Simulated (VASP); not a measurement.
# TcS2 (C2/m) in VASP: single point with LDA+U

Aim: the single point of TcS2 with LDA+U.

Program: VASP 6.6.1. These are calculated values, not measurements. Logs are shortened: lines on timing, memory, paths and dates and some standing lists are left out, and cuts for length are marked.

### 1 The cell of the first run

The structure is monoclinic, space group C2/m (No. 12). Conventional cell: a = 6.283 Å, b = 3.852 Å, c = 4.430 Å, α = 90.00°, β = 90.04°, γ = 90.00°. Tc (site symmetry 2/m) has 6 S at 2.34 to 2.60 Å within 3.1 Å. Within 3.1 Å of S (site symmetry m) lie 3 Tc at 2.34 to 2.60 Å and 3 S at 2.80 to 3.01 Å.

### 2 Single point, LDA+U, collinear spin

INCAR reads:

```
SYSTEM = TcS2
ALGO = Normal
EDIFF = 1E-6
ENCUT = 520
ISIF = 2
ISMEAR = 0
ISPIN = 2
LASPH = .True.
LCHARG = .True.
LDAU = .True.
LDAUJ = 0 0
LDAUL = 2 -1
LDAUPRINT = 1
LDAUTYPE = 2
LDAUU = 4 0
LELF = .True.
LMAXMIX = 4
LORBIT = 11
LREAL = .False.
LVHAR = .True.
LWAVE = .False.
MAGMOM = 3 0 0
NBANDS = 24
NELM = 150
PREC = Accurate
SIGMA = 0.05
```

KPOINTS reads:

```
k-points
0
Gamma
  6 6 4
  0 0 0
```

POSCAR reads:

```
TcS2
1.0
    3.1416965400     -1.9259224700      0.0000000000
    3.1416965400      1.9259224700      0.0000000000
   -0.0030930400      0.0000000000      4.4304509300
Tc S
1 2
Direct
    0.0000000000      0.0000000000      0.0000000000
    0.6879000000      0.6879000000      0.2889000000
    0.3121000000      0.3121000000      0.7111000000
```

Potentials or basis: VASP PAW LDA potentials, release 64 (Tc_pv, S).

On the command line:

```
> cat potpaw_LDA.64/Tc_pv/POTCAR potpaw_LDA.64/S/POTCAR > POTCAR
> mpirun -np 1 vasp_std > vasp.out
```

OUTCAR:

```text
SYSTEM = TcS2
   EDIFF = 1E-6
   ENCUT = 520
   ISIF = 2
   ISMEAR = 0
   ISPIN = 2
   LASPH = .True.
   LORBIT = 11
   LREAL = .False.
   NELM = 150
   PREC = Accurate

 ion  position               nearest neighbor table
   1  0.000  0.000  0.000-   2 2.34   3 2.34   2 2.60   2 2.60   3 2.60   3 2.60
   2  0.688  0.688  0.289-   1 2.34   1 2.60   1 2.60
   3  0.312  0.312  0.711-   1 2.34   1 2.60   1 2.60

  LATTYP: Found a base centered monoclinic cell.
 ALAT       =     6.2833930800
 B/A-ratio  =     0.6130198908
 C/A-ratio  =     0.7051050210
 COS(beta)  =    -0.0006981319

  Lattice vectors:

 A1 = (   3.1416965400,  -1.9259224700,   0.0000000000)
 A2 = (   3.1416965400,   1.9259224700,   0.0000000000)
 A3 = (  -0.0030930400,   0.0000000000,   4.4304509300)

Analysis of symmetry for initial positions (statically):
=====================================================================
 Subroutine PRICEL returns:
 Original cell was already a primitive cell.

 Routine SETGRP: Setting up the symmetry group for a
 base centered monoclinic supercell.

 Subroutine GETGRP returns: Found  4 space group operations
 (whereof  4 operations were pure point group operations)
 out of a pool of  4 trial point group operations.

The static configuration has the point symmetry C_2h.

Analysis of symmetry for dynamics (positions and initial velocities):
=====================================================================
 Subroutine PRICEL returns:
 Original cell was already a primitive cell.

 Routine SETGRP: Setting up the symmetry group for a
 base centered monoclinic supercell.

 Subroutine GETGRP returns: Found  4 space group operations
 (whereof  4 operations were pure point group operations)
 out of a pool of  4 trial point group operations.

The dynamic configuration has the point symmetry C_2h.

Analysis of structural, dynamic, and magnetic symmetry:
=====================================================================
 Subroutine PRICEL returns:
 Original cell was already a primitive cell.

 Routine SETGRP: Setting up the symmetry group for a
 base centered monoclinic supercell.

 Subroutine GETGRP returns: Found  4 space group operations
 (whereof  4 operations were pure point group operations)
 out of a pool of  4 trial point group operations.

The overall configuration has the point symmetry C_2h.

 Subroutine INISYM returns: Found  4 space group operations
 (whereof  4 operations are pure point group operations),
 and found     1 'primitive' translations

----------------------------------------------------------------------------------------

                                     Primitive cell

  volume of cell :      53.6143

  direct lattice vectors                    reciprocal lattice vectors
     3.141696540 -1.925922470  0.000000000     0.159149680 -0.259615850  0.000111108
     3.141696540  1.925922470  0.000000000     0.159149680  0.259615850  0.000111108
    -0.003093040  0.000000000  4.430450930     0.000000000  0.000000000  0.225710659

  length of vectors
     3.685028427  3.685028427  4.430452010     0.304514405  0.304514405  0.225710659

  position of ions in fractional coordinates (direct lattice)
     0.000000000  0.000000000  0.000000000
     0.687900000  0.687900000  0.288900000
     0.312100000  0.312100000  0.711100000

  ion indices of the primitive-cell ions
   primitive index   ion index
                 1           1
                 2           2
                 3           3

----------------------------------------------------------------------------------------

 KPOINTS: k-points

Automatic generation of k-mesh.
[... 71 lines left out ...]
   NFREE  =      0    steps in history (QN), initial steepest desc. (CG)
   ISIF   =      2    stress and relaxation
   ISYM   =      2    0-nonsym 1-usesym 2-fastsym
   POTIM  = 0.5000    time-step for ionic-motion
   TEBEG  =    0.0;   TEEND  =   0.0 temperature during run
   PSTRESS=    0.0 pullay stress
   NELECT =      25.0000    total number of electrons
   NUPDOWN=      -1.0000    fix difference up-down
   EMIN   =  10.00;   EMAX   =-10.00  energy-range for DOS
   EFERMI =   0.00;   METHOD = LEGACY
   ISMEAR =     0;   SIGMA  =   0.05  broadening in eV -4-tet -1-fermi 0-gaus
   EFERMI_NEDOS =   21; number of points for ismear=-14 and -15
   IALGO  =     38    algorithm
   IMIX   =      4    mixing-type and parameters
     AMIX     =   0.40;   BMIX     =  1.00
     AMIX_MAG =   1.60;   BMIX_MAG =  1.00
  volume/ion in A,a.u.               =      17.87       120.60
  Fermi-wavevector in a.u.,A,eV,Ry     =   1.269486  2.398980 21.927070  1.611594
  Thomas-Fermi vector in A             =   2.402524
   LORBIT       =     11    0 simple, 1 ext, 2 COOP (PROOUT), +10 PAW based schemes
 LDA+U is selected, type is set to LDAUTYPE =  2
   angular momentum for each species LDAUL =     2   -1
   U (eV)           for each species LDAUU =   4.0  0.0
   J (eV)           for each species LDAUJ =   0.0  0.0
   GGA     = CA    functional components
   LHFCALC =     F    Hartree Fock is set to
   AEXX    =    0.0000 exact exchange contribution
   IVDW    =     0    specifies the selected vdW correction
   LEPSILON=     F    determine dielectric tensor
   LRPA    =     F    only Hartree local field effects (RPA)
 spin polarized calculation
 Gauss-broadening in eV      SIGMA  =   0.05
  energy-cutoff  :      520.00
  volume of cell :       53.61
 maximum number of plane-waves:      1470
   NGX = 13   NGY = 13   NGZ = 17

atom =   1  type =  1  l = 2

 onsite density matrix

spin component  1

  0.7710 -0.1389  0.0000  0.0000  0.0000
 -0.1389  0.7092  0.0000  0.0000  0.0000
  0.0000  0.0000  0.8824  0.0120 -0.0034
  0.0000  0.0000  0.0120  0.6761  0.1584
  0.0000  0.0000 -0.0034  0.1584  0.7673

spin component  2

  0.1987  0.0900  0.0000  0.0000  0.0000
  0.0900  0.2644  0.0000  0.0000  0.0000
  0.0000  0.0000  0.1114 -0.0177 -0.0270
  0.0000  0.0000 -0.0177  0.3021 -0.1531
  0.0000  0.0000 -0.0270 -0.1531  0.2269

 occupancies and eigenvectors

  o =  0.0768  v =  0.0000  0.0000  0.0000  0.0000  0.0000  0.0000  0.0000  0.6817  0.4472  0.5790      0.0000  0.0000  0.0000  0.0000  0.0000  0.0000  0.0000  0.0000  0.0000  0.0000
  o =  0.1357  v =  0.0000  0.0000  0.0000  0.0000  0.0000 -0.8194  0.5732  0.0000  0.0000  0.0000      0.0000  0.0000  0.0000  0.0000  0.0000  0.0000  0.0000  0.0000  0.0000  0.0000
  o =  0.1413  v =  0.0000  0.0000  0.0000  0.0000  0.0000  0.0000  0.0000  0.7316 -0.4261 -0.5322      0.0000  0.0000  0.0000  0.0000  0.0000  0.0000  0.0000  0.0000  0.0000  0.0000
  o =  0.3274  v =  0.0000  0.0000  0.0000  0.0000  0.0000  0.5732  0.8194  0.0000  0.0000  0.0000      0.0000  0.0000  0.0000  0.0000  0.0000  0.0000  0.0000  0.0000  0.0000  0.0000
  o =  0.4222  v =  0.0000  0.0000  0.0000  0.0000  0.0000  0.0000  0.0000 -0.0088 -0.7864  0.6176      0.0000  0.0000  0.0000  0.0000  0.0000  0.0000  0.0000  0.0000  0.0000  0.0000
  o =  0.5564  v =  0.0000  0.0000  0.0357 -0.7988  0.6006  0.0000  0.0000  0.0000  0.0000  0.0000      0.0000  0.0000  0.0000  0.0000  0.0000  0.0000  0.0000  0.0000  0.0000  0.0000
  o =  0.5978  v = -0.6255 -0.7802  0.0000  0.0000  0.0000  0.0000  0.0000  0.0000  0.0000  0.0000      0.0000  0.0000  0.0000  0.0000  0.0000  0.0000  0.0000  0.0000  0.0000  0.0000
  o =  0.8797  v =  0.0000  0.0000 -0.8314  0.3097  0.4613  0.0000  0.0000  0.0000  0.0000  0.0000      0.0000  0.0000  0.0000  0.0000  0.0000  0.0000  0.0000  0.0000  0.0000  0.0000
  o =  0.8823  v = -0.7802  0.6255  0.0000  0.0000  0.0000  0.0000  0.0000  0.0000  0.0000  0.0000      0.0000  0.0000  0.0000  0.0000  0.0000  0.0000  0.0000  0.0000  0.0000  0.0000
  o =  0.8896  v =  0.0000  0.0000 -0.5545 -0.5158 -0.6531  0.0000  0.0000  0.0000  0.0000  0.0000      0.0000  0.0000  0.0000  0.0000  0.0000  0.0000  0.0000  0.0000  0.0000  0.0000

 number of electron      24.9999995 magnetization       2.7935388

 Free energy of the ion-electron system (eV)
  ---------------------------------------------------
  ext. energy  EPLUGINS =         0.00000000
  ---------------------------------------------------
  free energy    TOTEN  =       -17.13989913 eV

  energy without entropy =      -17.13885117  energy(sigma->0) =      -17.13937515

 E-fermi :   7.2970     XC(G=0): -11.2271

 val. band max:        7.2887546716   @ k =  -0.1667   0.0000   0.2500
 cond. band min:       7.3010427204   @ k =   0.3333   0.0000  -0.0000
 fundamental gap:      0.0122880489
 Fermi energy:         7.2969637779

 spin component 1

 k-point     1 :       0.0000    0.0000    0.0000
  band No.  band energies     occupation
      1     -33.1249      1.00000
      2     -33.1186      1.00000
      3     -33.1115      1.00000
      4      -7.5003      1.00000
      5      -3.8918      1.00000
      6       0.5226      1.00000
[... 1289 lines left out ...]
     23      19.3881      0.00000
     24      20.6137      0.00000

 [... further k-points ...]

------------------------ aborting loop because EDIFF is reached ----------------------------------------

  FORCE on cell =-STRESS in cart. coord.  units (eV):
  Direction    XX          YY          ZZ          XY          YZ          ZX
  --------------------------------------------------------------------------------------
  -------------------------------------------------------------------------------------
  Total       -1.3617297     -4.9717083      1.7426054      0.0000000      0.0000000     -2.9498467
  in kB      -40.6930769   -148.5714166     52.0749292      0.0000000      0.0000000    -88.1513708
  external PRESSURE =     -45.7298548 kB  Pullay stress =       0.0000000 kB

 VOLUME and BASIS-vectors are now :
 -----------------------------------------------------------------------------
  energy-cutoff  :      520.00
  volume of cell :       53.61
      direct lattice vectors                 reciprocal lattice vectors
     3.141696540 -1.925922470  0.000000000     0.159149680 -0.259615850  0.000111108
     3.141696540  1.925922470  0.000000000     0.159149680  0.259615850  0.000111108
    -0.003093040  0.000000000  4.430450930     0.000000000  0.000000000  0.225710659

 POSITION                                       TOTAL-FORCE (eV/Angst)
 -----------------------------------------------------------------------------------
      0.00000      0.00000      0.00000        -0.000000      0.000000      0.000000
      4.32145      0.00000      1.27996        -1.304533      0.000000     -0.922649
      1.95885      0.00000      3.15049         1.304533      0.000000      0.922649
 -----------------------------------------------------------------------------------
    total drift:                               -0.000000      0.000000      0.000000

  FREE ENERGIE OF THE ION-ELECTRON SYSTEM (eV)
  ---------------------------------------------------
  free  energy   TOTEN  =       -17.1398991310 eV

  energy  without entropy=      -17.1388511724  energy(sigma->0) =      -17.13937515

 total charge

# of ion       s       p       d       tot
------------------------------------------
    1        0.364   6.403   4.866  11.634
    2        1.365   2.292   0.000   3.658
    3        1.365   2.292   0.000   3.658
--------------------------------------------------
tot          3.095  10.988   4.866  18.950

 magnetization (x)

# of ion       s       p       d       tot
------------------------------------------
    1        0.042   0.044   2.689   2.775
    2       -0.000  -0.057   0.000  -0.057
    3       -0.000  -0.057   0.000  -0.057
--------------------------------------------------
tot          0.041  -0.069   2.689   2.661
```

Wall time 60 s (1 thread of Intel Xeon Platinum 8488C (Sapphire Rapids), shared host); peak memory 0.22 GiB.

Results:

| Quantity | Value |
| --- | --- |
| Free energy | -17.1399 eV |
| Pressure | -4.6 GPa |
| Largest force | 1.598 eV/Å |
| Net moment | 2.79 μB per cell |
| Site moments | Tc +2.77; S -0.06 μB |
| Valence electrons inside the program's atomic spheres | Tc 11.63; S 3.66 |

Forces on the atoms (eV/Å):
```
Tc   0.000  0.000  0.000
S   -1.305  0.000 -0.923
S    1.305  0.000  0.923
```

Stress tensor (GPa, compression positive):
```
 -4.07   0.00  -8.82
  0.00 -14.86   0.00
 -8.82   0.00   5.21
```

Eigenvalues of the final occupation matrices:
```csv
site,spin,trace,eigenvalues
site 1 d,1,3.81,0.56 0.60 0.88 0.88 0.89
site 1 d,2,1.10,0.08 0.14 0.14 0.33 0.42
```

Caveat: the stress differs along the axes, from -15 to 5 GPa; forces of over 1 eV/Å act on the atoms, so gaps and moduli don't describe the material at rest.
